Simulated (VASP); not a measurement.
Input of a VASP 6.6.1 run:

Contents of POSCAR:

```
MgSi7O15
1.0
    0.0000000000      5.0813926200      7.0944097500
    5.0813926200      0.0000000000      7.0944097500
    5.0813926200      5.0813926200      0.0000000000
Si Mg O
7 1 15
Direct
    0.2434876300      0.2442356400      0.4408868200
    0.7569735500      0.7342071500      0.9575782000
    0.0335626600      0.6999031700      0.1605138500
    0.6839073500      0.0329892500      0.5082647200
    0.4102046300      0.8409076100      0.3536190200
    0.9494409200      0.3088456200      0.8867992600
    0.0114874200     -0.0004701500      0.3061319800
    0.4804797300      0.6019247500      0.8257740200
    0.1316187400      0.2155125700      0.6824210100
    0.5512675800      0.7648972600      0.1289551700
    0.9008731700      0.8813778000      0.3208748400
    0.4689807200      0.1877355500      0.4311140000
    0.8573341500      0.7925112700      1.0404135400
    0.2144211000      0.8261478900      0.4073933000
    0.7325053100      0.3647072500      0.9044573800
    0.0604233500      0.1183970900      0.0816087300
    0.5283098100      0.7130902300      0.5392965200
    0.2964176300      0.0940386400      0.3123851500
    0.9324013200      0.5036577300      0.9041823700
    0.2235796200      0.7032105300      1.0177197400
    0.7951694500      0.1423636800      0.4680339200
    0.0897221200      0.4842524400      0.3268224700
    0.6764188300      0.8957440200      0.7383764900
```

INCAR.step1

```
SYSTEM = MgSi7O15
PREC = Accurate
ENCUT = 580
EDIFF = 1E-5
ISMEAR = -1
SIGMA = 0.01
LREAL = .FALSE.
LASPH = .TRUE.
NELM = 120
ALGO = Normal
ISIF = 2
LWAVE = .TRUE.
LCHARG = .FALSE.
GGA = PE
NBANDS = 77
GGA_COMPAT = .FALSE.
```

File INCAR.step2:

```
SYSTEM = MgSi7O15
PREC = Accurate
ENCUT = 580
EDIFF = 1E-6
ISMEAR = -1
SIGMA = 0.01
LREAL = .FALSE.
LASPH = .TRUE.
NELM = 120
ALGO = Normal
ISIF = 2
LWAVE = .FALSE.
LCHARG = .FALSE.
METAGGA = R2SCAN
LHFCALC = .TRUE.
AEXX = 0.1
LMIXTAU = .TRUE.
PRECFOCK = Fast
ISTART = 1
NBANDS = 77
GGA_COMPAT = .FALSE.
```

File KPOINTS:

```
regular mesh
0
G
  1 1 1
  0 0 0
```

Potentials or basis: VASP PAW PBE potentials, release 64 (Si, Mg, O).

Command:

```bash
$ cat potpaw_PBE.64/Si/POTCAR potpaw_PBE.64/Mg/POTCAR potpaw_PBE.64/O/POTCAR > POTCAR
$ cp INCAR.step1 INCAR
$ mpirun -np 1 vasp_gam > vasp.out
$ cp INCAR.step2 INCAR
$ mpirun -np 1 vasp_gam > vasp.out
```

Estimate the pressure.

-4.8 GPa.

Estimate the largest force.

0.814 eV/Å.

Forces on the atoms (eV/Å):
```
Si   0.020 -0.023  0.029
Si   0.016 -0.086  0.016
Si   0.062 -0.013  0.001
Si   0.100 -0.031  0.004
Si  -0.041 -0.056 -0.044
Si  -0.081  0.175 -0.004
Si   0.011  0.047  0.091
Mg  -0.003  0.035  0.028
O    0.113 -0.236  0.167
O    0.160  0.236  0.299
O    0.110  0.055  0.224
O   -0.074  0.213 -0.303
O   -0.206  0.242 -0.235
O    0.088 -0.393  0.439
O   -0.016  0.233  0.499
O    0.245 -0.160 -0.359
O    0.023 -0.489 -0.032
O    0.126  0.450 -0.147
O    0.168 -0.256 -0.325
O    0.156 -0.051 -0.446
O   -0.721 -0.028 -0.376
O   -0.123  0.048  0.243
O   -0.133  0.088  0.232
```

Caveat: the k points lie up to 0.98 Å⁻¹ apart, too coarse for converged energies, forces and pressures; the PAW data sets were made with another functional, which shifts forces and pressure a little.

Cost: the r2SCANh single point behind this (23 atoms in its input) took 14 min of wall time on one MPI rank of Intel Xeon 8259CL. The host was shared, so the time is rough.
